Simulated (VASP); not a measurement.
# Ni in VASP: single point with PBE0

Aim: the single point of Ni with PBE0.

Everything below comes from runs of VASP 6.6.1. Logs are shortened: lines on timing, memory, paths and dates and some standing lists are left out, and cuts for length are marked.

## (1) The cell of the first run

The cell holds a single atom in a box, 1 atom: a = 14.000 Å, b = 14.400 Å, c = 14.800 Å, α = 90.00°, β = 90.00°, γ = 90.00°.

## (2) Single point, PBE0, collinear spin, ferromagnetic start

POSCAR

```
Ni
1.0
   14.0000000000      0.0000000000      0.0000000000
    0.0000000000     14.4000000000      0.0000000000
    0.0000000000      0.0000000000     14.8000000000
Ni
1
Direct
    0.5000000000      0.5000000000      0.5000000000
```

INCAR.step1

```
SYSTEM = Ni
PREC     = Accurate       ! precision mode
ENCUT    = 450            ! plane-wave cutoff, eV
EDIFF    = 1E-5           ! SCF threshold, eV
ISMEAR   = -1             ! smearing method
SIGMA    = 0.01           ! smearing width, eV
LREAL    = .FALSE.        ! projectors in reciprocal space
LASPH    = .TRUE.         ! aspherical terms in the spheres
NELM     = 300            ! most SCF steps
ALGO     = All            ! electronic algorithm
ISIF     = 2              ! what is computed and relaxed
LWAVE    = .TRUE.         ! write WAVECAR
ISPIN    = 2              ! spin polarisation
MAGMOM   = 2              ! initial moments
LORBIT   = 11             ! projections on sites
LMAXMIX  = 4              ! l up to which the mixer works
NBANDS   = 15             ! bands
GGA      = PE             ! functional
ISYM     = 0            
GGA_COMPAT= .FALSE.      
ISEARCH  = 1
```

INCAR.step2

```
SYSTEM = Ni
PREC     = Accurate       ! precision mode
ENCUT    = 450            ! plane-wave cutoff, eV
EDIFF    = 1E-6           ! SCF threshold, eV
ISMEAR   = -1             ! smearing method
SIGMA    = 0.01           ! smearing width, eV
LREAL    = .FALSE.        ! projectors in reciprocal space
LASPH    = .TRUE.         ! aspherical terms in the spheres
NELM     = 300            ! most SCF steps
ALGO     = All            ! electronic algorithm
ISIF     = 2              ! what is computed and relaxed
LWAVE    = .FALSE.        ! write WAVECAR
LCHARG   = .TRUE.         ! write CHGCAR
ISPIN    = 2              ! spin polarisation
MAGMOM   = 2              ! initial moments
LORBIT   = 11             ! projections on sites
LMAXMIX  = 4              ! l up to which the mixer works
GGA      = PE             ! functional
LHFCALC  = .TRUE.         ! exact exchange
AEXX     = 0.25           ! exact-exchange fraction
PRECFOCK = Normal       
LELF     = .TRUE.         ! ELF
LVHAR    = .TRUE.       
NBANDS   = 15             ! bands
ISTART   = 1            
ISYM     = 0            
GGA_COMPAT= .FALSE.      
ISEARCH  = 1
```

KPOINTS

```
Automatic mesh
0
G
  1 1 1
  0 0 0
```

Potentials or basis: VASP PAW PBE potentials, release 64 (Ni).

Run with:

```
$ cat potpaw_PBE.64/Ni/POTCAR > POTCAR
$ cp INCAR.step1 INCAR
$ mpirun -np 4 vasp_gam > vasp.out
$ cp INCAR.step2 INCAR
$ mpirun -np 4 vasp_gam > vasp.out
```

OUTCAR:

```text
SYSTEM = Ni
   PREC = Accurate
   ENCUT = 450
   EDIFF = 1E-6
   ISMEAR = -1
   LREAL = .FALSE.
   LASPH = .TRUE.
   NELM = 300
   ISIF = 2
   ISPIN = 2
   LORBIT = 11
   GGA = PE
   LHFCALC = .TRUE.
   AEXX = 0.25
   PRECFOCK = Normal
   ISTART = 1
   ISYM = 0

 ion  position               nearest neighbor table
   1  0.500  0.500  0.500-

IMPORTANT INFORMATION: All symmetrisations will be switched off!
NOSYMM: (Re-)initialisation of all symmetry stuff for point group C_1.

----------------------------------------------------------------------------------------

                                     Primitive cell

  volume of cell :    2983.6800

  direct lattice vectors                    reciprocal lattice vectors
    14.000000000  0.000000000  0.000000000     0.071428571  0.000000000  0.000000000
     0.000000000 14.400000000  0.000000000     0.000000000  0.069444444  0.000000000
     0.000000000  0.000000000 14.800000000     0.000000000  0.000000000  0.067567568

  length of vectors
    14.000000000 14.400000000 14.800000000     0.071428571  0.069444444  0.067567568

  position of ions in fractional coordinates (direct lattice)
     0.500000000  0.500000000  0.500000000

  ion indices of the primitive-cell ions
   primitive index   ion index
                 1           1

----------------------------------------------------------------------------------------

 KPOINTS: Automatic mesh

Automatic generation of k-mesh.
 Grid dimensions read from file:
 generate k-points for:    1    1    1

 Generating k-lattice:

  Cartesian coordinates                     Fractional coordinates (reciprocal lattice)
     0.071428571  0.000000000  0.000000000     1.000000000  0.000000000  0.000000000
     0.000000000  0.069444444  0.000000000     0.000000000  1.000000000  0.000000000
     0.000000000  0.000000000  0.067567568     0.000000000  0.000000000  1.000000000

  Length of vectors
     0.071428571  0.069444444  0.067567568

  Shift w.r.t. Gamma in fractional coordinates (k-lattice)
     0.000000000  0.000000000  0.000000000

 Subroutine IBZKPT returns following result:
 ===========================================

 Found      1 irreducible k-points:

 Following reciprocal coordinates:
            Coordinates               Weight
  0.000000  0.000000  0.000000      1.000000
   k-points           NKPTS =      1   k-points in BZ     NKDIM =      1   number of bands    NBANDS=     16
   number of dos      NEDOS =    301   number of ions     NIONS =      1
   total plane-waves  NPLWV = ******
   dimension x,y,z NGX =    98 NGY =  100 NGZ =  108
   dimension x,y,z NGXF=   196 NGYF=  200 NGZF=  216
   ions per type =               1
   NGX,Y,Z   is equivalent  to a cutoff of  11.64, 11.54, 12.13 a.u.
   NGXF,Y,Z  is equivalent  to a cutoff of  23.27, 23.09, 24.26 a.u.
 SYSTEM =  Ni
   PREC   = accura    normal or accurate (medium, high low for compatibility)
   ISTART =      1    job   : 0-new  1-cont  2-samecut
   ICHARG =      0    charge: 1-file 2-atom 10-const
   ISPIN  =      2    spin polarized calculation?
   LNONCOLLINEAR =      F non collinear calculations
   LSORBIT =      F    spin-orbit coupling
   LASPH  =      T    aspherical Exc in radial PAW
   ENCUT  =  450.0 eV  33.07 Ry    5.75 a.u.  24.22 24.91 25.60*2*pi/ulx,y,z
   NELM   =    300;   NELMIN=  2; NELMDL=  0     # of ELM steps
   EDIFF  = 0.1E-05   stopping-criterion for ELM
   LREAL  =      F    real-space projection
   EDIFFG = 0.1E-04   stopping-criterion for IOM
   NSW    =      0    number of steps for IOM
   IBRION =     -1    ionic relax: 0-MD 1-quasi-New 2-CG
   NFREE  =      0    steps in history (QN), initial steepest desc. (CG)
   ISIF   =      2    stress and relaxation
   ISYM   =      0    0-nonsym 1-usesym 2-fastsym
   POTIM  = 0.5000    time-step for ionic-motion
   TEBEG  =    0.0;   TEEND  =   0.0 temperature during run
   PSTRESS=    0.0 pullay stress
   NELECT =      10.0000    total number of electrons
   NUPDOWN=      -1.0000    fix difference up-down
   EMIN   =  10.00;   EMAX   =-10.00  energy-range for DOS
   EFERMI =   0.00;   METHOD = LEGACY
   ISMEAR =    -1;   SIGMA  =   0.01  broadening in eV -4-tet -1-fermi 0-gaus
   EFERMI_NEDOS =   21; number of points for ismear=-14 and -15
   IALGO  =     58    algorithm
   IMIX   =      4    mixing-type and parameters
     AMIX     =   0.40;   BMIX     =  1.00
     AMIX_MAG =   1.60;   BMIX_MAG =  1.00
  volume/ion in A,a.u.               =    2983.68     20134.87
  Fermi-wavevector in a.u.,A,eV,Ry     =   0.244995  0.462974  0.816657  0.060023
  Thomas-Fermi vector in A             =   1.055438
   LORBIT       =     11    0 simple, 1 ext, 2 COOP (PROOUT), +10 PAW based schemes
   GGA     = PE    functional components
   LHFCALC =     T    Hartree Fock is set to
   PRECFOCK=normal    Normal, Fast or Accurate (Low or Medium for compatibility)
   ENCUT4O =  -1.0   cutoff for four orbital integrals eV
   NKREDX  =     1    reduce k-point grid by
   NKREDY  =     1    reduce k-point grid by
   NKREDZ  =     1    reduce k-point grid by
   AEXX    =    0.2500 exact exchange contribution
   HFSCREEN=    0.0000 screening length (either q_TF or 0.3 A-1)
   HFSCREENC=   0.0000 screening length for correlation (either q_TF or 0.3 A-1)
   ENCUTFOCK=  -1.0 apply spherical cutoff to Coloumb kernel
   IVDW    =     0    specifies the selected vdW correction
   LEPSILON=     F    determine dielectric tensor
   LRPA    =     F    only Hartree local field effects (RPA)
 spin polarized calculation
  energy-cutoff  :      450.00
  volume of cell :     2983.68
 maximum number of plane-waves:     32318
 NGX is ok and might be reduce to    98
   NGX = 49   NGY = 49   NGZ = 51

 number of electron       9.9999989 magnetization       1.9999997

 Free energy of the ion-electron system (eV)
  ---------------------------------------------------
  ext. energy  EPLUGINS =         0.00000000
  ---------------------------------------------------
  free energy    TOTEN  =        -3.70808929 eV

  energy without entropy =       -3.70808929  energy(sigma->0) =       -3.70808929

 E-fermi :  -5.1703     XC(G=0):  -0.2380

 val. band max:       -5.4052255829   @ k =   0.0000   0.0000   0.0000
 cond. band min:      -2.6967078312   @ k =   0.0000   0.0000   0.0000
 fundamental gap:      2.7085177517
 Fermi energy:        -5.1703462368

 spin component 1

 k-point     1 :       0.0000    0.0000    0.0000
  band No.  band energies     occupation
      1      -9.1130      1.00000
      2      -7.7354      1.00000
      3      -7.6540      1.00000
      4      -7.2618      1.00000
      5      -7.0463      1.00000
      6      -5.5392      1.00000
[... 8 lines left out ...]
     15       0.8404      0.00000
     16       0.9038      0.00000
 Fermi energy:        -5.1703462368

 spin component 2

 k-point     1 :       0.0000    0.0000    0.0000
  band No.  band energies     occupation
      1      -6.9504      1.00000
      2      -6.8998      1.00000
      3      -6.0454      1.00000
      4      -5.4052      1.00000
      5      -2.6967      0.00000
      6      -0.5340      0.00000
[... 8 lines left out ...]
     15       0.9892      0.00000
     16       0.9855      0.00000

------------------------ aborting loop because EDIFF is reached ----------------------------------------

  FORCE on cell =-STRESS in cart. coord.  units (eV):
  Direction    XX          YY          ZZ          XY          YZ          ZX
  --------------------------------------------------------------------------------------
  -------------------------------------------------------------------------------------
  Total       -0.0330953     -0.0312517     -0.0323723      0.0004683      0.0008240     -0.0013436
  in kB       -0.0177715     -0.0167815     -0.0173833      0.0002515      0.0004424     -0.0007215
  external PRESSURE =      -0.0173121 kB  Pullay stress =       0.0000000 kB

 VOLUME and BASIS-vectors are now :
 -----------------------------------------------------------------------------
  energy-cutoff  :      450.00
  volume of cell :     2983.68
      direct lattice vectors                 reciprocal lattice vectors
    14.000000000  0.000000000  0.000000000     0.071428571  0.000000000  0.000000000
     0.000000000 14.400000000  0.000000000     0.000000000  0.069444444  0.000000000
     0.000000000  0.000000000 14.800000000     0.000000000  0.000000000  0.067567568

 POSITION                                       TOTAL-FORCE (eV/Angst)
 -----------------------------------------------------------------------------------
      7.00000      7.20000      7.40000         0.000055     -0.000110     -0.000001
 -----------------------------------------------------------------------------------
    total drift:                                0.000055     -0.000110     -0.000001

  FREE ENERGIE OF THE ION-ELECTRON SYSTEM (eV)
  ---------------------------------------------------
  free  energy   TOTEN  =        -3.7080892892 eV

  energy  without entropy=       -3.7080892891  energy(sigma->0) =       -3.70808929

 total charge

# of ion       s       p       d       tot
------------------------------------------
    1        0.413   0.000   8.390   8.803

 magnetization (x)

# of ion       s       p       d       tot
------------------------------------------
    1        0.300  -0.000   1.109   1.409
```

Wall time 26 min (4 MPI ranks of Intel Xeon 6975P-C (Granite Rapids), shared host); peak memory 0.83 GiB.

Results:

```
Free energy                                           : -3.7081 eV
Pressure                                              : 0.0 GPa
Band gap on the k mesh                                : 2.71 eV
Net moment                                            : 2.00 μB per cell
Site moments                                          : Ni +1.41 μB
Valence electrons inside the program's atomic spheres : Ni 8.80
```

Caveat: the PAW data sets were made with another functional, which shifts forces and pressure a little.
